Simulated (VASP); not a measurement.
# InAs (F-43m) in VASP: a series of runs

The runs below take InAs through single point, with r2SCAN.

All numbers are computed with VASP 6.6.1; they aren't measurements. Logs are shortened: lines on timing, memory, paths and dates and some standing lists are left out, and cuts for length are marked.

## Step 1: The cell of the first run

Symmetry: F-43m, No. 216, cubic system. The conventional cell has a = 6.047 Å, b = 6.047 Å, c = 6.047 Å, α = 90.00°, β = 90.00°, γ = 90.00°. In (site symmetry -43m) has 4 As at 2.62 Å within 3.5 Å. Within 3.5 Å of As (site symmetry -43m) lie 4 In at 2.62 Å.

## Step 2: Single point, r2SCAN (27.64 Å³/atom)

Input file POSCAR:

```
InAs
1.0
    0.0000000000      3.0233800173      3.0233800173
    3.0233800173      0.0000000000      3.0233800173
    3.0233800173      3.0233800173      0.0000000000
In As
1 1
Direct
    0.0000000000      0.0000000000      0.0000000000
    0.2500000000      0.2500000000      0.2500000000
```

Input file INCAR.step1:

```
SYSTEM = InAs
  ALGO = Normal
  EDIFF = 1E-5
  ENCUT = 550
  GGA = PE
  GGA_COMPAT = .False.
  ISMEAR = 0
  LASPH = .True.
  LCHARG = .False.
  LREAL = .False.
  LWAVE = .True.
  NBANDS = 16
  NELM = 120
  PREC = Accurate
  SIGMA = 0.01
```

Input file INCAR.step2:

```
SYSTEM = InAs
  ALGO = Normal
  EDIFF = 1E-6
  ENCUT = 550
  GGA_COMPAT = .False.
  ISIF = 2
  ISMEAR = 0
  ISTART = 1
  LASPH = .True.
  LCHARG = .False.
  LMIXTAU = .True.
  LREAL = .False.
  LWAVE = .False.
  METAGGA = R2SCAN
  NBANDS = 16
  NELM = 120
  PREC = Accurate
  SIGMA = 0.01
```

Input file KPOINTS:

```
k-points
0
Gamma
  10 10 10
  0 0 0
```

Potentials or basis: VASP PAW PBE potentials, release 64 (In_d, As).

Launch:

```sh
$ cat potpaw_PBE.64/In_d/POTCAR potpaw_PBE.64/As/POTCAR > POTCAR
$ cp INCAR.step1 INCAR
$ mpirun -np 1 vasp_std > vasp.out
$ cp INCAR.step2 INCAR
$ mpirun -np 1 vasp_std > vasp.out
```

OUTCAR:

```text
SYSTEM = InAs
   EDIFF = 1E-6
   ENCUT = 550
   ISIF = 2
   ISMEAR = 0
   ISTART = 1
   LASPH = .True.
   LREAL = .False.
   METAGGA = R2SCAN
   NELM = 120
   PREC = Accurate

 ion  position               nearest neighbor table
   1  0.000  0.000  0.000-   2 2.62   2 2.62   2 2.62   2 2.62
   2  0.250  0.250  0.250-   1 2.62   1 2.62   1 2.62   1 2.62

  LATTYP: Found a face centered cubic cell.
 ALAT       =     6.0467600346

  Lattice vectors:

 A1 = (   0.0000000000,   3.0233800173,   3.0233800173)
 A2 = (   3.0233800173,   0.0000000000,   3.0233800173)
 A3 = (   3.0233800173,   3.0233800173,   0.0000000000)

Analysis of symmetry for initial positions (statically):
=====================================================================
 Subroutine PRICEL returns:
 Original cell was already a primitive cell.

 Routine SETGRP: Setting up the symmetry group for a
 face centered cubic supercell.

 Subroutine GETGRP returns: Found 24 space group operations
 (whereof 24 operations were pure point group operations)
 out of a pool of 48 trial point group operations.

The static configuration has the point symmetry T_d .

Analysis of symmetry for dynamics (positions and initial velocities):
=====================================================================
 Subroutine PRICEL returns:
 Original cell was already a primitive cell.

 Routine SETGRP: Setting up the symmetry group for a
 face centered cubic supercell.

 Subroutine GETGRP returns: Found 24 space group operations
 (whereof 24 operations were pure point group operations)
 out of a pool of 48 trial point group operations.

The dynamic configuration has the point symmetry T_d .

 Subroutine INISYM returns: Found 24 space group operations
 (whereof 24 operations are pure point group operations),
 and found     1 'primitive' translations

----------------------------------------------------------------------------------------

                                     Primitive cell

  volume of cell :      55.2724

  direct lattice vectors                    reciprocal lattice vectors
     0.000000000  3.023380017  3.023380017    -0.165377821  0.165377821  0.165377821
     3.023380017  0.000000000  3.023380017     0.165377821 -0.165377821  0.165377821
     3.023380017  3.023380017  0.000000000     0.165377821  0.165377821 -0.165377821

  length of vectors
     4.275705025  4.275705025  4.275705025     0.286442789  0.286442789  0.286442789

  position of ions in fractional coordinates (direct lattice)
     0.000000000  0.000000000  0.000000000
     0.250000000  0.250000000  0.250000000

  ion indices of the primitive-cell ions
   primitive index   ion index
                 1           1
                 2           2

----------------------------------------------------------------------------------------

 KPOINTS: k-points

Automatic generation of k-mesh.
 Grid dimensions read from file:
 generate k-points for:   10   10   10

 Generating k-lattice:

  Cartesian coordinates                     Fractional coordinates (reciprocal lattice)
    -0.016537782  0.016537782  0.016537782     0.100000000  0.000000000  0.000000000
     0.016537782 -0.016537782  0.016537782     0.000000000  0.100000000  0.000000000
     0.016537782  0.016537782 -0.016537782     0.000000000  0.000000000  0.100000000

  Length of vectors
     0.028644279  0.028644279  0.028644279

  Shift w.r.t. Gamma in fractional coordinates (k-lattice)
     0.000000000  0.000000000  0.000000000

 Subroutine IBZKPT returns following result:
 ===========================================

 Found     47 irreducible k-points:

 Following reciprocal coordinates:
            Coordinates               Weight
  0.000000  0.000000  0.000000      1.000000
  0.100000  0.000000  0.000000      8.000000
  0.200000  0.000000  0.000000      8.000000
  0.300000  0.000000  0.000000      8.000000
  0.400000  0.000000  0.000000      8.000000
  0.500000  0.000000  0.000000      4.000000
[... 16 lines left out ...]
  0.300000  0.300000  0.000000      6.000000
  0.400000  0.300000  0.000000     24.000000
 [... further k-points ...]
   k-points           NKPTS =     47   k-points in BZ     NKDIM =     47   number of bands    NBANDS=     16
   number of dos      NEDOS =    301   number of ions     NIONS =      2
   total plane-waves  NPLWV =  46656
   dimension x,y,z NGX =    36 NGY =   36 NGZ =   36
   dimension x,y,z NGXF=    72 NGYF=   72 NGZF=   72
   ions per type =               1   1
   NGX,Y,Z   is equivalent  to a cutoff of  14.00, 14.00, 14.00 a.u.
   NGXF,Y,Z  is equivalent  to a cutoff of  27.99, 27.99, 27.99 a.u.
 SYSTEM =  InAs
   PREC   = accura    normal or accurate (medium, high low for compatibility)
   ISTART =      1    job   : 0-new  1-cont  2-samecut
   ICHARG =      0    charge: 1-file 2-atom 10-const
   ISPIN  =      1    spin polarized calculation?
   LNONCOLLINEAR =      F non collinear calculations
   LSORBIT =      F    spin-orbit coupling
   LASPH  =      T    aspherical Exc in radial PAW
   ENCUT  =  550.0 eV  40.42 Ry    6.36 a.u.   8.18  8.18  8.18*2*pi/ulx,y,z
   NELM   =    120;   NELMIN=  2; NELMDL=  0     # of ELM steps
   EDIFF  = 0.1E-05   stopping-criterion for ELM
   LREAL  =      F    real-space projection
   EDIFFG = 0.1E-04   stopping-criterion for IOM
   NSW    =      0    number of steps for IOM
   IBRION =     -1    ionic relax: 0-MD 1-quasi-New 2-CG
   NFREE  =      0    steps in history (QN), initial steepest desc. (CG)
   ISIF   =      2    stress and relaxation
   ISYM   =      2    0-nonsym 1-usesym 2-fastsym
   POTIM  = 0.5000    time-step for ionic-motion
   TEBEG  =    0.0;   TEEND  =   0.0 temperature during run
   PSTRESS=    0.0 pullay stress
   NELECT =      18.0000    total number of electrons
   NUPDOWN=      -1.0000    fix difference up-down
   EMIN   =  10.00;   EMAX   =-10.00  energy-range for DOS
   EFERMI =   0.00;   METHOD = LEGACY
   ISMEAR =     0;   SIGMA  =   0.01  broadening in eV -4-tet -1-fermi 0-gaus
   EFERMI_NEDOS =   21; number of points for ismear=-14 and -15
   IALGO  =     38    algorithm
   IMIX   =      4    mixing-type and parameters
     AMIX     =   0.40;   BMIX     =  1.00
     AMIX_MAG =   1.60;   BMIX_MAG =  1.00
  volume/ion in A,a.u.               =      27.64       186.50
  Fermi-wavevector in a.u.,A,eV,Ry     =   1.126323  2.128442 17.260397  1.268603
  Thomas-Fermi vector in A             =   2.263004
   LORBIT       =      0    0 simple, 1 ext, 2 COOP (PROOUT), +10 PAW based schemes
   METAGGA = R2SCAN    functional components
   LHFCALC =     F    Hartree Fock is set to
   AEXX    =    0.0000 exact exchange contribution
   IVDW    =     0    specifies the selected vdW correction
   LEPSILON=     F    determine dielectric tensor
   LRPA    =     F    only Hartree local field effects (RPA)
 non-spin polarized calculation
 Gauss-broadening in eV      SIGMA  =   0.01
  energy-cutoff  :      550.00
  volume of cell :       55.27
 maximum number of plane-waves:      1639
 NGX is ok and might be reduce to    36

 number of electron      18.0000004 magnetization

 Free energy of the ion-electron system (eV)
  ---------------------------------------------------
  ext. energy  EPLUGINS =         0.00000000
  ---------------------------------------------------
  free energy    TOTEN  =       -38.05140966 eV

  energy without entropy =      -38.05140966  energy(sigma->0) =      -38.05140966

 E-fermi :   4.3356     XC(G=0):  -9.6580

 val. band max:        4.2740160890   @ k =   0.0000   0.0000   0.0000
 cond. band min:       4.5247148055   @ k =   0.0000   0.0000   0.0000
 fundamental gap:      0.2506987165
 Fermi energy:         4.3356205522

 k-point     1 :       0.0000    0.0000    0.0000
  band No.  band energies     occupation
      1     -10.5749      2.00000
      2     -10.5749      2.00000
      3     -10.5749      2.00000
      4     -10.4269      2.00000
      5     -10.4269      2.00000
      6      -8.0273      2.00000
[... 8 lines left out ...]
     15      14.4502      0.00000
     16      14.4502      0.00000

 k-point     2 :       0.1000    0.0000    0.0000
  band No.  band energies     occupation
      1     -10.5897      2.00000
      2     -10.5707      2.00000
      3     -10.5707      2.00000
      4     -10.4269      2.00000
      5     -10.4269      2.00000
      6      -7.9172      2.00000
[... 8 lines left out ...]
     15      13.7482      0.00000
     16      13.7482      0.00000

 k-point     3 :       0.2000    0.0000    0.0000
  band No.  band energies     occupation
      1     -10.6263      2.00000
      2     -10.5604      2.00000
      3     -10.5604      2.00000
      4     -10.4265      2.00000
      5     -10.4265      2.00000
      6      -7.6052      2.00000
[... 8 lines left out ...]
     15      13.2797      0.00000
     16      13.3866      0.00000

 k-point     4 :       0.3000    0.0000    0.0000
  band No.  band energies     occupation
      1     -10.6680      2.00000
      2     -10.5493      2.00000
      3     -10.5493      2.00000
      4     -10.4242      2.00000
      5     -10.4242      2.00000
      6      -7.1523      2.00000
[... 8 lines left out ...]
     15      13.5970      0.00000
     16      13.5970      0.00000

 k-point     5 :       0.4000    0.0000    0.0000
  band No.  band energies     occupation
      1     -10.6995      2.00000
      2     -10.5418      2.00000
      3     -10.5418      2.00000
      4     -10.4207      2.00000
      5     -10.4207      2.00000
      6      -6.6936      2.00000
[... 8 lines left out ...]
     15      14.6487      0.00000
     16      14.6487      0.00000

 k-point     6 :       0.5000    0.0000    0.0000
  band No.  band energies     occupation
      1     -10.7111      2.00000
      2     -10.5394      2.00000
      3     -10.5394      2.00000
      4     -10.4190      2.00000
      5     -10.4190      2.00000
      6      -6.4813      2.00000
[... 8 lines left out ...]
     15      15.6672      0.00000
     16      15.6672      0.00000

 k-point     7 :       0.1000    0.1000    0.0000
  band No.  band energies     occupation
      1     -10.5990      2.00000
      2     -10.5668      2.00000
      3     -10.5668      2.00000
      4     -10.4298      2.00000
      5     -10.4245      2.00000
      6      -7.8807      2.00000
[... 8 lines left out ...]
     15      13.2361      0.00000
     16      14.5635      0.00000

 k-point     8 :       0.2000    0.1000    0.0000
  band No.  band energies     occupation
      1     -10.6288      2.00000
      2     -10.5583      2.00000
      3     -10.5564      2.00000
      4     -10.4324      2.00000
      5     -10.4223      2.00000
      6      -7.6364      2.00000
[... 8 lines left out ...]
     15      14.0872      0.00000
     16      14.2141      0.00000

 k-point     9 :       0.3000    0.1000    0.0000
  band No.  band energies     occupation
      1     -10.6661      2.00000
      2     -10.5488      2.00000
      3     -10.5447      2.00000
      4     -10.4326      2.00000
      5     -10.4198      2.00000
      6      -7.2280      2.00000
[... 8 lines left out ...]
     15      14.0058      0.00000
     16      14.2951      0.00000
[... 172 lines left out ...]
 k-point    19 :       0.5000    0.2000    0.0000
  band No.  band energies     occupation
      1     -10.7268      2.00000
      2     -10.5274      2.00000
      3     -10.5196      2.00000
      4     -10.4364      2.00000
      5     -10.4150      2.00000
      6      -6.3229      2.00000
[... 8 lines left out ...]
     15      15.7300      0.00000
     16      15.8168      0.00000

 k-point    20 :      -0.4000    0.2000    0.0000
  band No.  band energies     occupation
      1     -10.7254      2.00000
      2     -10.5290      2.00000
      3     -10.5222      2.00000
      4     -10.4292      2.00000
      5     -10.4209      2.00000
      6      -6.2649      2.00000
[... 8 lines left out ...]
     15      14.3005      0.00000
     16      15.4464      0.00000

 k-point    21 :      -0.3000    0.2000    0.0000
  band No.  band energies     occupation
      1     -10.7090      2.00000
      2     -10.5327      2.00000
      3     -10.5307      2.00000
      4     -10.4276      2.00000
      5     -10.4241      2.00000
      6      -6.5625      2.00000
[... 8 lines left out ...]
     15      14.5356      0.00000
     16      15.9344      0.00000

 k-point    22 :      -0.2000    0.2000    0.0000
  band No.  band energies     occupation
      1     -10.6816      2.00000
      2     -10.5434      2.00000
      3     -10.5392      2.00000
      4     -10.4310      2.00000
      5     -10.4220      2.00000
      6      -6.9987      2.00000
[... 8 lines left out ...]
     15      14.7321      0.00000
     16      15.5407      0.00000

 k-point    23 :       0.3000    0.3000    0.0000
  band No.  band energies     occupation
      1     -10.7155      2.00000
      2     -10.5180      2.00000
      3     -10.5180      2.00000
      4     -10.4518      2.00000
      5     -10.4107      2.00000
      6      -6.8609      2.00000
[... 8 lines left out ...]
     15      15.4202      0.00000
     16      16.8597      0.00000

 k-point    24 :       0.4000    0.3000    0.0000
  band No.  band energies     occupation
      1     -10.7379      2.00000
      2     -10.5095      2.00000
      3     -10.5072      2.00000
      4     -10.4548      2.00000
      5     -10.4084      2.00000
      6      -6.4940      2.00000
[... 8 lines left out ...]
     15      15.9341      0.00000
     16      17.0271      0.00000

 [... further k-points ...]

------------------------ aborting loop because EDIFF is reached ----------------------------------------

  FORCE on cell =-STRESS in cart. coord.  units (eV):
  Direction    XX          YY          ZZ          XY          YZ          ZX
  --------------------------------------------------------------------------------------
  -------------------------------------------------------------------------------------
  Total        0.6554044      0.6554044      0.6554044     -0.0000000      0.0000000      0.0000000
  in kB       18.9981689     18.9981689     18.9981689     -0.0000000      0.0000000      0.0000000
  external PRESSURE =      18.9981689 kB  Pullay stress =       0.0000000 kB

 VOLUME and BASIS-vectors are now :
 -----------------------------------------------------------------------------
  energy-cutoff  :      550.00
  volume of cell :       55.27
      direct lattice vectors                 reciprocal lattice vectors
     0.000000000  3.023380017  3.023380017    -0.165377821  0.165377821  0.165377821
     3.023380017  0.000000000  3.023380017     0.165377821 -0.165377821  0.165377821
     3.023380017  3.023380017  0.000000000     0.165377821  0.165377821 -0.165377821

 POSITION                                       TOTAL-FORCE (eV/Angst)
 -----------------------------------------------------------------------------------
      0.00000      0.00000      0.00000         0.000000      0.000000      0.000000
      1.51169      1.51169      1.51169        -0.000000     -0.000000     -0.000000
 -----------------------------------------------------------------------------------
    total drift:                                0.000000      0.000000      0.000000

  FREE ENERGIE OF THE ION-ELECTRON SYSTEM (eV)
  ---------------------------------------------------
  free  energy   TOTEN  =       -38.0514096569 eV

  energy  without entropy=      -38.0514096569  energy(sigma->0) =      -38.05140966
```

Wall time 2.4 min (1 thread of Intel Xeon (Emerald Rapids), shared host); peak memory 0.24 GiB.

What came out:

```yaml
Free_energy: -38.0514 eV
Pressure: 1.9 GPa
Band_gap_on_the_k_mesh: 0.25 eV
```

Caveat: semilocal functionals underestimate gaps, and a narrow one can read as zero; the PAW data sets were made with another functional, which shifts forces and pressure a little; spin-orbit coupling is left out, which moves the levels of the heavy elements.

## Step 3: Single point, r2SCAN (29.35 Å³/atom)

This run uses another cell than the first one, of 29.35 Å³/atom.

Input file POSCAR:

```
InAs
1.0
    0.0000000000      3.0844748619      3.0844748619
    3.0844748619      0.0000000000      3.0844748619
    3.0844748619      3.0844748619      0.0000000000
In As
1 1
Direct
    0.0000000000      0.0000000000      0.0000000000
    0.2500000000      0.2500000000      0.2500000000
```

Input file INCAR.step1:

```
SYSTEM = InAs
  PREC = Accurate
  ENCUT = 550
  ISMEAR = 0
  SIGMA = 0.01
  LREAL = .FALSE.
  LASPH = .TRUE.
  NELM = 120
  NBANDS = 16
  GGA = PE
  ALGO = Normal
  EDIFF = 1E-5
  LWAVE = .TRUE.
  LCHARG = .FALSE.
  GGA_COMPAT = .FALSE.
```

Input file INCAR.step2:

```
SYSTEM = InAs
  PREC = Accurate
  ENCUT = 550
  EDIFF = 1E-6
  ISMEAR = 0
  SIGMA = 0.01
  LREAL = .FALSE.
  LASPH = .TRUE.
  NELM = 120
  ALGO = Normal
  ISIF = 2
  LWAVE = .FALSE.
  LCHARG = .FALSE.
  METAGGA = R2SCAN
  LMIXTAU = .TRUE.
  NBANDS = 16
  ISTART = 1
  GGA_COMPAT = .FALSE.
```

Input file KPOINTS:

```
Automatic mesh
0
G
  10 10 10
  0 0 0
```

Potentials or basis: VASP PAW PBE potentials, release 64 (In_d, As).

Launch:

```sh
$ cat potpaw_PBE.64/In_d/POTCAR potpaw_PBE.64/As/POTCAR > POTCAR
$ cp INCAR.step1 INCAR
$ mpirun -np 1 vasp_std > vasp.out
$ cp INCAR.step2 INCAR
$ mpirun -np 1 vasp_std > vasp.out
```

It took 3.5 min on 1 thread of Intel Xeon 8481C, shared host; peak memory 0.25 GiB.

Results (log left out):

```
Free energy            : -38.0536 eV
Pressure               : -1.6 GPa
Band gap on the k mesh : zero (filled and empty bands touch)
```

Levels at points of the mesh, in eV from the Fermi level:
```tsv
k point	band 5	band 6	band 7	band 8	band 9	band 10	band 11	band 12	band 13	band 14
(0.00, 0.00, 0.00)	-14.62	-11.92	-0.08	0.00	0.00	0.00	4.24	4.24	4.24	7.83
(0.50, 0.00, 0.00)	-14.62	-10.56	-5.58	-0.93	-0.93	1.17	5.00	5.00	7.18	9.34
(0.50, 0.50, 0.00)	-14.60	-10.06	-5.68	-2.20	-2.20	1.91	2.33	9.42	9.51	9.51
```

Caveat: semilocal functionals underestimate gaps, and a narrow one can read as zero; the PAW data sets were made with another functional, which shifts forces and pressure a little; spin-orbit coupling is left out, which moves the levels of the heavy elements.

The gap in the log of VASP goes by the Fermi energy; the results here count the filled bands.